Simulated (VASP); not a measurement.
Here is a VASP 6.6.1 calculation.

The input INCAR:

```
SYSTEM = YN
PREC = Accurate
ENCUT = 600
EDIFF = 1E-6
ISMEAR = 0
SIGMA = 0.01
LREAL = .False.
LASPH = .True.
NELM = 120
ALGO = Normal
ISIF = 2
LWAVE = .False.
LCHARG = .False.
GGA = PE
NBANDS = 15
GGA_COMPAT = .False.
```

Contents of KPOINTS:

```
regular mesh
0
Gamma
  12 12 12
  0 0 0
```

The input POSCAR:

```
YN
1.0
    0.0000000000      2.4028576606      2.4028576606
    2.4028576606      0.0000000000      2.4028576606
    2.4028576606      2.4028576606      0.0000000000
Y N
1 1
Direct
    0.0000000000      0.0000000000      0.0000000000
    0.5000000000      0.5000000000      0.5000000000
```

Potentials or basis: VASP PAW PBE potentials, release 64 (Y_sv, N).

The run is started by

```sh
$ cat potpaw_PBE.64/Y_sv/POTCAR potpaw_PBE.64/N/POTCAR > POTCAR
$ mpirun -np 1 vasp_std > vasp.out
```

Q: What does it give for the pressure?

A: 10.9 GPa.

Q: Estimate the band gap on the k mesh.

A: 0.10 eV (least direct gap 0.44 eV).

Caveat: the cell stands under pressure; semilocal functionals underestimate gaps, and a narrow one can read as zero. A k mesh can miss the band edges.

Time and hardware: the PBE single point behind this (2 atoms in its input) needed 17 s on one MPI rank of Intel Xeon 6975P-C (Granite Rapids). The host was shared with other jobs, which can slow a run.
